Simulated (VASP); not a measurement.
# Hg (P6_3/mmc) in VASP: further runs

The runs below take Hg through single point, with PBE+D3(BJ).

Everything below comes from runs of VASP 6.6.1. Logs are shortened: lines on timing, memory, paths and dates and some standing lists are left out, and cuts for length are marked.

### Step 1. The cell of the first run

Symmetry: P6_3/mmc, No. 194, hexagonal system. Conventional cell: a = 3.141 Å, b = 3.141 Å, c = 11.957 Å, α = 90.00°, β = 90.00°, γ = 120.00°. Hg (site symmetry -3m) has 12 Hg at 3.14 to 3.50 Å within 4.1 Å. Hg (site symmetry -6m2) has 12 Hg at 3.14 to 3.50 Å within 4.1 Å.

### Step 2. Single point, PBE+D3(BJ)

INCAR

```
ALGO = Normal
EDIFF = 1E-6
ENCUT = 520
GGA = PE
ISIF = 2
ISMEAR = 0
IVDW = 12
LASPH = T
LCHARG = F
LREAL = F
LWAVE = F
NBANDS = 32
NELM = 100
PREC = Accurate
SIGMA = 0.15
```

KPOINTS

```
k-points
0
Gamma
  18 18 6
```

POSCAR

```
Hg
1.0
    3.1407073377      0.0000000000      0.0000000000
   -1.5703536689      2.7199323403      0.0000000000
    0.0000000000      0.0000000000     11.9567320292
Hg
4
Direct
    0.0000000000      0.0000000000      0.0000000000
    0.3333333333      0.6666666667      0.2500000000
    0.0000000000      0.0000000000      0.5000000000
    0.6666666667      0.3333333333      0.7500000000
```

Potentials or basis: VASP PAW PBE potentials, release 64 (Hg).

Run with:

```sh
$ cat potpaw_PBE.64/Hg/POTCAR > POTCAR
$ mpirun -np 1 vasp_std > vasp.out
```

OUTCAR:

```text
EDIFF = 1E-6
   ENCUT = 520
   GGA = PE
   ISIF = 2
   ISMEAR = 0
   IVDW = 12
   LASPH = T
   LREAL = F
   NELM = 100
   PREC = Accurate
 IVDW          = 12

 ion  position               nearest neighbor table
   1  0.000  0.000  0.000-   2 3.50   4 3.50   4 3.50   2 3.50   4 3.50   2 3.50
   2  0.333  0.667  0.250-   1 3.50   3 3.50   1 3.50   3 3.50   1 3.50   3 3.50
   3  0.000  0.000  0.500-   2 3.50   4 3.50   4 3.50   2 3.50   4 3.50   2 3.50
   4  0.667  0.333  0.750-   1 3.50   3 3.50   1 3.50   3 3.50   1 3.50   3 3.50

  LATTYP: Found a hexagonal cell.
 ALAT       =     3.1407073377
 C/A-ratio  =     3.8070188475

  Lattice vectors:

 A1 = (   3.1407073377,   0.0000000000,   0.0000000000)
 A2 = (  -1.5703536689,   2.7199323403,   0.0000000000)
 A3 = (   0.0000000000,   0.0000000000,  11.9567320292)

Analysis of symmetry for initial positions (statically):
=====================================================================
 Subroutine PRICEL returns:
 Original cell was already a primitive cell.

 Routine SETGRP: Setting up the symmetry group for a
 hexagonal supercell.

 Subroutine GETGRP returns: Found 24 space group operations
 (whereof 12 operations were pure point group operations)
 out of a pool of 24 trial point group operations.

The static configuration has the point symmetry D_3d.
 The point group associated with its full space group is D_6h.

Analysis of symmetry for dynamics (positions and initial velocities):
=====================================================================
 Subroutine PRICEL returns:
 Original cell was already a primitive cell.

 Routine SETGRP: Setting up the symmetry group for a
 hexagonal supercell.

 Subroutine GETGRP returns: Found 24 space group operations
 (whereof 12 operations were pure point group operations)
 out of a pool of 24 trial point group operations.

The dynamic configuration has the point symmetry D_3d.
 The point group associated with its full space group is D_6h.

 Subroutine INISYM returns: Found 24 space group operations
 (whereof 12 operations are pure point group operations),
 and found     1 'primitive' translations

----------------------------------------------------------------------------------------

                                     Primitive cell

  volume of cell :     102.1405

  direct lattice vectors                    reciprocal lattice vectors
     3.140707338  0.000000000  0.000000000     0.318399613  0.183828102  0.000000000
    -1.570353669  2.719932340  0.000000000     0.000000000  0.367656204  0.000000000
     0.000000000  0.000000000 11.956732029     0.000000000  0.000000000  0.083634893

  length of vectors
     3.140707338  3.140707338 11.956732029     0.367656204  0.367656204  0.083634893

  position of ions in fractional coordinates (direct lattice)
     0.000000000  0.000000000  0.000000000
     0.333333333  0.666666667  0.250000000
     0.000000000  0.000000000  0.500000000
     0.666666667  0.333333333  0.750000000

  ion indices of the primitive-cell ions
   primitive index   ion index
                 1           1
                 2           2
                 3           3
                 4           4

----------------------------------------------------------------------------------------

 KPOINTS: k-points

Automatic generation of k-mesh.
 Grid dimensions read from file:
 generate k-points for:   18   18    6

 Generating k-lattice:

  Cartesian coordinates                     Fractional coordinates (reciprocal lattice)
     0.017688867  0.010212672  0.000000000     0.055555556  0.000000000  0.000000000
     0.000000000  0.020425345  0.000000000     0.000000000  0.055555556  0.000000000
     0.000000000  0.000000000  0.013939149     0.000000000  0.000000000  0.166666667

  Length of vectors
     0.020425345  0.020425345  0.013939149

  Shift w.r.t. Gamma in fractional coordinates (k-lattice)
     0.000000000  0.000000000  0.000000000

 Subroutine IBZKPT returns following result:
 ===========================================

 Found    148 irreducible k-points:

 Following reciprocal coordinates:
            Coordinates               Weight
  0.000000  0.000000  0.000000      1.000000
  0.055556  0.000000  0.000000      6.000000
  0.111111  0.000000  0.000000      6.000000
  0.166667  0.000000  0.000000      6.000000
  0.222222  0.000000  0.000000      6.000000
  0.277778  0.000000  0.000000      6.000000
[... 16 lines left out ...]
  0.333333  0.111111  0.000000     12.000000
  0.388889  0.111111  0.000000     12.000000
 [... further k-points ...]
   k-points           NKPTS =    148   k-points in BZ     NKDIM =    148   number of bands    NBANDS=     32
   number of dos      NEDOS =    301   number of ions     NIONS =      4
   total plane-waves  NPLWV =  51840
   dimension x,y,z NGX =    24 NGY =   24 NGZ =   90
   dimension x,y,z NGXF=    48 NGYF=   48 NGZF=  180
   ions per type =               4
   NGX,Y,Z   is equivalent  to a cutoff of  12.70, 12.70, 12.51 a.u.
   NGXF,Y,Z  is equivalent  to a cutoff of  25.41, 25.41, 25.03 a.u.
 SYSTEM =  unknown system
   PREC   = accura    normal or accurate (medium, high low for compatibility)
   ISTART =      0    job   : 0-new  1-cont  2-samecut
   ICHARG =      2    charge: 1-file 2-atom 10-const
   ISPIN  =      1    spin polarized calculation?
   LNONCOLLINEAR =      F non collinear calculations
   LSORBIT =      F    spin-orbit coupling
   LASPH  =      T    aspherical Exc in radial PAW
   ENCUT  =  520.0 eV  38.22 Ry    6.18 a.u.   5.84  5.84 22.23*2*pi/ulx,y,z
   NELM   =    100;   NELMIN=  2; NELMDL= -5     # of ELM steps
   EDIFF  = 0.1E-05   stopping-criterion for ELM
   LREAL  =      F    real-space projection
   EDIFFG = 0.1E-04   stopping-criterion for IOM
   NSW    =      0    number of steps for IOM
   IBRION =     -1    ionic relax: 0-MD 1-quasi-New 2-CG
   NFREE  =      0    steps in history (QN), initial steepest desc. (CG)
   ISIF   =      2    stress and relaxation
   ISYM   =      2    0-nonsym 1-usesym 2-fastsym
   POTIM  = 0.5000    time-step for ionic-motion
   TEBEG  =    0.0;   TEEND  =   0.0 temperature during run
   PSTRESS=    0.0 pullay stress
   NELECT =      48.0000    total number of electrons
   NUPDOWN=      -1.0000    fix difference up-down
   EMIN   =  10.00;   EMAX   =-10.00  energy-range for DOS
   EFERMI =   0.00;   METHOD = LEGACY
   ISMEAR =     0;   SIGMA  =   0.15  broadening in eV -4-tet -1-fermi 0-gaus
   EFERMI_NEDOS =   21; number of points for ismear=-14 and -15
   IALGO  =     38    algorithm
   IMIX   =      4    mixing-type and parameters
     AMIX     =   0.40;   BMIX     =  1.00
     AMIX_MAG =   1.60;   BMIX_MAG =  1.00
  volume/ion in A,a.u.               =      25.54       172.32
  Fermi-wavevector in a.u.,A,eV,Ry     =   1.272787  2.405220 22.041274  1.619988
  Thomas-Fermi vector in A             =   2.405647
   LORBIT       =      0    0 simple, 1 ext, 2 COOP (PROOUT), +10 PAW based schemes
   GGA     = PE    functional components
   LHFCALC =     F    Hartree Fock is set to
   AEXX    =    0.0000 exact exchange contribution
   IVDW    =    12    specifies the selected vdW correction
   LEPSILON=     F    determine dielectric tensor
   LRPA    =     F    only Hartree local field effects (RPA)
 non-spin polarized calculation
 Gauss-broadening in eV      SIGMA  =   0.15
  energy-cutoff  :      520.00
  volume of cell :      102.14
 maximum number of plane-waves:      2778
 NGX is ok and might be reduce to    24

 number of electron      48.0000014 magnetization

 Free energy of the ion-electron system (eV)
  ---------------------------------------------------
  ext. energy  EPLUGINS =         0.00000000
  ---------------------------------------------------
  free energy    TOTEN  =        -0.47159456 eV

  energy without entropy =       -0.45247635  energy(sigma->0) =       -0.46203545

 E-fermi :   2.0359     XC(G=0): -10.4137

 val. band max:        2.0302205440   @ k =   0.3889   0.2222   0.1667
 cond. band min:       2.0598673690   @ k =   0.3333   0.1667   0.0000
 fundamental gap:      0.0296468251
 Fermi energy:         2.0358950342

 k-point     1 :       0.0000    0.0000    0.0000
  band No.  band energies     occupation
      1      -6.3816      2.00000
      2      -5.8619      2.00000
      3      -5.8521      2.00000
      4      -5.7787      2.00000
      5      -4.9358      2.00000
      6      -4.6732      2.00000
[... 24 lines left out ...]
     31      16.2281      0.00000
     32      16.4038      0.00000

 k-point     2 :       0.0556    0.0000    0.0000
  band No.  band energies     occupation
      1      -6.3028      2.00000
      2      -5.7950      2.00000
      3      -5.7851      2.00000
      4      -5.7267      2.00000
      5      -4.9215      2.00000
      6      -4.6893      2.00000
[... 24 lines left out ...]
     31      15.9734      0.00000
     32      15.9934      0.00000

 k-point     3 :       0.1111    0.0000    0.0000
  band No.  band energies     occupation
      1      -6.0740      2.00000
      2      -5.6108      2.00000
      3      -5.5993      2.00000
      4      -5.5834      2.00000
      5      -4.8841      2.00000
      6      -4.7281      2.00000
[... 24 lines left out ...]
     31      14.2965      0.00000
     32      14.8733      0.00000

 k-point     4 :       0.1667    0.0000    0.0000
  band No.  band energies     occupation
      1      -5.7333      2.00000
      2      -5.4165      2.00000
      3      -5.3648      2.00000
      4      -5.3644      2.00000
      5      -4.8378      2.00000
      6      -4.7541      2.00000
[... 654 lines left out ...]
     31       8.7826      0.00000
     32      10.0856      0.00000

 k-point    23 :       0.3333    0.1111    0.0000
  band No.  band energies     occupation
      1      -5.3776      2.00000
      2      -5.3051      2.00000
      3      -5.2998      2.00000
      4      -5.2712      2.00000
      5      -5.0996      2.00000
      6      -4.9543      2.00000
[... 24 lines left out ...]
     31       9.1860      0.00000
     32       9.3733      0.00000

 k-point    24 :       0.3889    0.1111    0.0000
  band No.  band energies     occupation
      1      -5.4321      2.00000
      2      -5.3586      2.00000
      3      -5.3544      2.00000
      4      -5.3296      2.00000
      5      -5.1587      2.00000
      6      -4.9939      2.00000
[... 24 lines left out ...]
     31       8.9830      0.00000
     32       9.4613      0.00000

 [... further k-points ...]

------------------------ aborting loop because EDIFF is reached ----------------------------------------

 Edisp (eV)   -1.64138

 E8    (eV) :    -0.7447

  FORCE on cell =-STRESS in cart. coord.  units (eV):
  Direction    XX          YY          ZZ          XY          YZ          ZX
  --------------------------------------------------------------------------------------
  -------------------------------------------------------------------------------------
  Total       0.59262     0.59262    -1.09390    -0.00000     0.00000     0.00000
  in kB       9.29591     9.29591   -17.15900    -0.00000     0.00000     0.00000
  external pressure =        0.48 kB  Pullay stress =        0.00 kB

 VOLUME and BASIS-vectors are now :
 -----------------------------------------------------------------------------
  energy-cutoff  :      520.00
  volume of cell :      102.14
      direct lattice vectors                 reciprocal lattice vectors
     3.140707338  0.000000000  0.000000000     0.318399613  0.183828102  0.000000000
    -1.570353669  2.719932340  0.000000000     0.000000000  0.367656204  0.000000000
     0.000000000  0.000000000 11.956732029     0.000000000  0.000000000  0.083634893

 POSITION                                       TOTAL-FORCE (eV/Angst)
 -----------------------------------------------------------------------------------
      0.00000      0.00000      0.00000         0.000000      0.000000      0.000000
     -0.00000      1.81329      2.98918        -0.000000      0.000000      0.000000
      0.00000      0.00000      5.97837         0.000000      0.000000      0.000000
      1.57035      0.90664      8.96755         0.000000     -0.000000     -0.000000
 -----------------------------------------------------------------------------------
    total drift:                               -0.000000      0.000000     -0.000000

  FREE ENERGIE OF THE ION-ELECTRON SYSTEM (eV)
  ---------------------------------------------------
  free  energy   TOTEN  =        -2.1129747936 eV

  energy  without entropy=       -2.0938565809  energy(sigma->0) =       -2.10341569
```

It took 5.7 min on 1 thread of Intel Xeon 6975P-C (Granite Rapids), shared host; peak memory 0.47 GiB.

What came out:

```
Free energy                : -2.1130 eV
Pressure                   : 0.0 GPa
Band gap on the k mesh     : zero (bands 24 and 25 overlap by 1.98 eV)
Dispersion energy per atom : -0.410 eV
```

Levels at points of the mesh, in eV from the Fermi level:
```csv
k point,band 20,band 21,band 22,band 23,band 24,band 25,band 26,band 27,band 28,band 29
"(0.00, 0.00, 0.00)",-5.89,-5.89,-5.76,-5.76,-3.09,-1.68,3.97,3.97,10.05,14.04
"(0.50, 0.00, 0.00)",-5.42,-1.53,-1.47,-0.59,-0.54,-0.36,-0.27,1.83,1.92,4.34
"(0.00, 0.00, 0.50)",-5.81,-5.81,-5.81,-4.77,-4.77,0.61,0.61,7.61,7.61,14.16
"(0.50, 0.00, 0.50)",-5.42,-1.32,-1.32,-1.18,-1.18,0.73,0.73,1.03,1.03,5.54
```

Caveat: spin-orbit coupling is left out, which moves the levels of the heavy elements.

(Continued in part 2 of 2.)

The gap in the log of VASP goes by the Fermi energy; the results here count the filled bands.